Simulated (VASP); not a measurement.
# C (Fd-3m) in VASP: a series of runs, part 2 of 2

VASP 6.6.1.

### 3 Relaxation of cell and atoms, PBE

This run uses another cell than the first one, of 5.67 Å³/atom.

INCAR

```
SYSTEM = C
ALGO = Normal
EDIFF = 1E-7
EDIFFG = -0.01
ENCUT = 600
GGA = PE
GGA_COMPAT = .False.
IBRION = 2
ISIF = 3
ISMEAR = 0
LASPH = .True.
LCHARG = .False.
LREAL = .False.
LWAVE = .False.
NELM = 120
NELMIN = 4
NSW = 80
PREC = Accurate
SIGMA = 0.01
```

KPOINTS

```
k-points
0
Gamma
  12 12 12
  0 0 0
```

POSCAR

```
C
1.0
    0.0000000000      1.7833700000      1.7833700000
    1.7833700000      0.0000000000      1.7833700000
    1.7833700000      1.7833700000      0.0000000000
C
2
Direct
    0.0000000000      0.0000000000      0.0000000000
    0.2500000000      0.2500000000      0.2500000000
```

Potentials or basis: VASP PAW PBE potentials, release 64 (C).

Launch:

```console
> cat potpaw_PBE.64/C/POTCAR > POTCAR
> mpirun -np 1 vasp_std > vasp.out
```

OUTCAR:

```text
SYSTEM = C
   EDIFF = 1E-7
   EDIFFG = -0.01
   ENCUT = 600
   GGA = PE
   IBRION = 2
   ISIF = 3
   ISMEAR = 0
   LASPH = .True.
   LREAL = .False.
   NELM = 120
   NELMIN = 4
   NSW = 80
   PREC = Accurate

 ion  position               nearest neighbor table
   1  0.000  0.000  0.000-   2 1.54   2 1.54   2 1.54   2 1.54
   2  0.250  0.250  0.250-   1 1.54   1 1.54   1 1.54   1 1.54

  LATTYP: Found a face centered cubic cell.
 ALAT       =     3.5667400000

  Lattice vectors:

 A1 = (   0.0000000000,   1.7833700000,   1.7833700000)
 A2 = (   1.7833700000,   0.0000000000,   1.7833700000)
 A3 = (   1.7833700000,   1.7833700000,   0.0000000000)

Analysis of symmetry for initial positions (statically):
=====================================================================
 Subroutine PRICEL returns:
 Original cell was already a primitive cell.

 Routine SETGRP: Setting up the symmetry group for a
 face centered cubic supercell.

 Subroutine GETGRP returns: Found 48 space group operations
 (whereof 24 operations were pure point group operations)
 out of a pool of 48 trial point group operations.

The static configuration has the point symmetry T_d .
 The point group associated with its full space group is O_h .

Analysis of symmetry for dynamics (positions and initial velocities):
=====================================================================
 Subroutine PRICEL returns:
 Original cell was already a primitive cell.

 Routine SETGRP: Setting up the symmetry group for a
 face centered cubic supercell.

 Subroutine GETGRP returns: Found 48 space group operations
 (whereof 24 operations were pure point group operations)
 out of a pool of 48 trial point group operations.

The dynamic configuration has the point symmetry T_d .
 The point group associated with its full space group is O_h .

 Subroutine INISYM returns: Found 48 space group operations
 (whereof 24 operations are pure point group operations),
 and found     1 'primitive' translations

----------------------------------------------------------------------------------------

                                     Primitive cell

  volume of cell :      11.3437

  direct lattice vectors                    reciprocal lattice vectors
     0.000000000  1.783370000  1.783370000    -0.280368067  0.280368067  0.280368067
     1.783370000  0.000000000  1.783370000     0.280368067 -0.280368067  0.280368067
     1.783370000  1.783370000  0.000000000     0.280368067  0.280368067 -0.280368067

  length of vectors
     2.522066041  2.522066041  2.522066041     0.485611737  0.485611737  0.485611737

  position of ions in fractional coordinates (direct lattice)
     0.000000000  0.000000000  0.000000000
     0.250000000  0.250000000  0.250000000

  ion indices of the primitive-cell ions
   primitive index   ion index
                 1           1
                 2           2

----------------------------------------------------------------------------------------

 KPOINTS: k-points

[... 29 lines left out ...]
  0.416667  0.000000  0.000000      8.000000
[... 16 lines left out ...]
  0.500000  0.166667  0.000000     24.000000
 -0.416667  0.166667  0.000000     24.000000
 [... further k-points ...]
   k-points           NKPTS =     72   k-points in BZ     NKDIM =     72   number of bands    NBANDS=      8
   number of dos      NEDOS =    301   number of ions     NIONS =      2
   total plane-waves  NPLWV =   8000
   dimension x,y,z NGX =    20 NGY =   20 NGZ =   20
   dimension x,y,z NGXF=    40 NGYF=   40 NGZF=   40
   ions per type =               2
   NGX,Y,Z   is equivalent  to a cutoff of  13.18, 13.18, 13.18 a.u.
   NGXF,Y,Z  is equivalent  to a cutoff of  26.37, 26.37, 26.37 a.u.
 SYSTEM =  C
   PREC   = accura    normal or accurate (medium, high low for compatibility)
   ISTART =      0    job   : 0-new  1-cont  2-samecut
   ICHARG =      2    charge: 1-file 2-atom 10-const
   ISPIN  =      1    spin polarized calculation?
   LNONCOLLINEAR =      F non collinear calculations
   LSORBIT =      F    spin-orbit coupling
   LASPH  =      T    aspherical Exc in radial PAW
   ENCUT  =  600.0 eV  44.10 Ry    6.64 a.u.   5.04  5.04  5.04*2*pi/ulx,y,z
   NELM   =    120;   NELMIN=  4; NELMDL= -5     # of ELM steps
   EDIFF  = 0.1E-06   stopping-criterion for ELM
   LREAL  =      F    real-space projection
   EDIFFG = -.1E-01   stopping-criterion for IOM
   NSW    =     80    number of steps for IOM
   IBRION =      2    ionic relax: 0-MD 1-quasi-New 2-CG
   NFREE  =      1    steps in history (QN), initial steepest desc. (CG)
   ISIF   =      3    stress and relaxation
   ISYM   =      2    0-nonsym 1-usesym 2-fastsym
   POTIM  = 0.5000    time-step for ionic-motion
   TEBEG  =    0.0;   TEEND  =   0.0 temperature during run
   PSTRESS=    0.0 pullay stress
   NELECT =       8.0000    total number of electrons
   NUPDOWN=      -1.0000    fix difference up-down
   EMIN   =  10.00;   EMAX   =-10.00  energy-range for DOS
   EFERMI =   0.00;   METHOD = LEGACY
   ISMEAR =     0;   SIGMA  =   0.01  broadening in eV -4-tet -1-fermi 0-gaus
   EFERMI_NEDOS =   21; number of points for ismear=-14 and -15
   IALGO  =     38    algorithm
   IMIX   =      4    mixing-type and parameters
     AMIX     =   0.40;   BMIX     =  1.00
     AMIX_MAG =   1.60;   BMIX_MAG =  1.00
  volume/ion in A,a.u.               =       5.67        38.28
  Fermi-wavevector in a.u.,A,eV,Ry     =   1.457203  2.753714 28.891161  2.123440
  Thomas-Fermi vector in A             =   2.574032
   LORBIT       =      0    0 simple, 1 ext, 2 COOP (PROOUT), +10 PAW based schemes
   GGA     = PE    functional components
   LHFCALC =     F    Hartree Fock is set to
   AEXX    =    0.0000 exact exchange contribution
   IVDW    =     0    specifies the selected vdW correction
   LEPSILON=     F    determine dielectric tensor
   LRPA    =     F    only Hartree local field effects (RPA)
 conjugate gradient relaxation of ions
 non-spin polarized calculation
 Gauss-broadening in eV      SIGMA  =   0.01
  energy-cutoff  :      600.00
  volume of cell :       11.34
 maximum number of plane-waves:       388
   NGX =  9   NGY =  9   NGZ =  9

--------------------------------------- Ionic step        1  -------------------------------------------

 number of electron       7.9999999 magnetization

 Free energy of the ion-electron system (eV)
  ---------------------------------------------------
  ext. energy  EPLUGINS =         0.00000000
  ---------------------------------------------------
  free energy    TOTEN  =       -18.19008997 eV

  energy without entropy =      -18.19008997  energy(sigma->0) =      -18.19008997

------------------------ aborting loop because EDIFF is reached ----------------------------------------

  FORCE on cell =-STRESS in cart. coord.  units (eV):
  Direction    XX          YY          ZZ          XY          YZ          ZX
  --------------------------------------------------------------------------------------
  -------------------------------------------------------------------------------------
  Total        0.1259033      0.1259033      0.1259033     -0.0000000      0.0000000     -0.0000000
  in kB       17.7825265     17.7825265     17.7825265     -0.0000000      0.0000000     -0.0000000
  external PRESSURE =      17.7825265 kB  Pullay stress =       0.0000000 kB
[... 59 lines left out ...]
--------------------------------------- Ionic step        3  -------------------------------------------

 number of electron       7.9999999 magnetization

 Free energy of the ion-electron system (eV)
  ---------------------------------------------------
  ext. energy  EPLUGINS =         0.00000000
  ---------------------------------------------------
  free energy    TOTEN  =       -18.19034445 eV

  energy without entropy =      -18.19034445  energy(sigma->0) =      -18.19034445

 E-fermi :   9.7174     XC(G=0): -13.2303

 val. band max:        9.6698146396   @ k =   0.0000   0.0000   0.0000
 cond. band min:      13.8141361213   @ k =   0.3333   0.3333   0.0000
 fundamental gap:      4.1443214818
 Fermi energy:         9.7174248177

 k-point     1 :       0.0000    0.0000    0.0000
  band No.  band energies     occupation
      1     -11.7521      2.00000
      2       9.6698      2.00000
      3       9.6698      2.00000
      4       9.6698      2.00000
      5      15.2488      0.00000
      6      15.2488      0.00000
      7      15.2488      0.00000
      8      22.9082      0.00000
[... 243 lines left out ...]
 k-point    24 :      -0.4167    0.1667    0.0000
  band No.  band energies     occupation
      1      -5.5928      2.00000
      2      -2.8186      2.00000
      3       4.2128      2.00000
      4       6.0962      2.00000
      5      17.1888      0.00000
      6      19.8735      0.00000
      7      20.8219      0.00000
      8      25.0592      0.00000

 [... further k-points ...]
[... 5 lines left out ...]
  --------------------------------------------------------------------------------------
  -------------------------------------------------------------------------------------
  Total        0.0008577      0.0008577      0.0008577     -0.0000000     -0.0000000      0.0000000
  in kB        0.1206550      0.1206550      0.1206550     -0.0000000     -0.0000000      0.0000000
  external PRESSURE =       0.1206550 kB  Pullay stress =       0.0000000 kB
[... 17 lines left out ...]
  FREE ENERGIE OF THE ION-ELECTRON SYSTEM (eV)
  ---------------------------------------------------
  free  energy   TOTEN  =       -18.1903444477 eV

  energy  without entropy=      -18.1903444477  energy(sigma->0) =      -18.19034445

 reached required accuracy - stopping structural energy minimisation
```

CONTCAR:

```text
C
   1.00000000000000
    -0.0000000000000000    1.7857863389765445    1.7857863389765445
     1.7857863389765445    0.0000000000000000    1.7857863389765445
     1.7857863389765445    1.7857863389765445    0.0000000000000000
  C
     2
Direct
     0.0000000000000000    0.0000000000000000    0.0000000000000000
     0.2500000000000000    0.2500000000000000    0.2500000000000000

  0.00000000E+00  0.00000000E+00  0.00000000E+00
  0.00000000E+00  0.00000000E+00  0.00000000E+00
```

Run time: 8.1 s. Hardware: 1 thread of Intel Xeon Platinum 8375C at 2.90GHz (Ice Lake), shared host; peak memory 0.12 GiB.

Results:

```yaml
Free_energy: -18.1903 eV
Relaxed_volume: 5.69 Å³/atom
Relaxed_cell: a = 2.525 Å, b = 2.525 Å, c = 2.525 Å, α = 60.00°, β = 60.00°, γ = 60.00°
Space_group_after_relaxing_to_0.1_Å: Fd-3m (No. 227)
Energy_gained_by_relaxing: 0.1 meV/atom
Ionic_steps: 3
Pressure_after_relaxing: 0.0 GPa
Band_gap_on_the_k_mesh: 4.14 eV (least direct gap 5.58 eV)
```

Step by step:
| step | energy change (eV) | largest force (eV/Å) | pressure (GPa) | volume (Å³) |
| --- | --- | --- | --- | --- |
| 1 | 0.0000 | 0.0000 | 1.78 | 11.34 |
| 2 | 0.0001 | 0.0000 | -2.15 | 11.45 |
| 3 | -0.0003 | 0.0000 | 0.01 | 11.39 |

Final structure:
```
C
1.0
     0.00000    1.78579    1.78579
     1.78579    0.00000    1.78579
     1.78579    1.78579    0.00000
C
2
Direct
  0.00000 0.00000 0.00000
  0.25000 0.25000 0.25000
```

Levels at points of the mesh, in eV from the valence-band top:
| k point | band 2 | band 3 | band 4 | band 5 | band 6 | band 7 |
| --- | --- | --- | --- | --- | --- | --- |
| (0.00, 0.00, 0.00) | 0.00 | 0.00 | 0.00 | 5.58 | 5.58 | 5.58 |
| (0.50, 0.00, 0.00) | -13.33 | -2.79 | -2.79 | 8.44 | 8.44 | 8.79 |
| (0.50, 0.50, 0.00) | -12.74 | -6.27 | -6.27 | 4.75 | 4.75 | 16.74 |
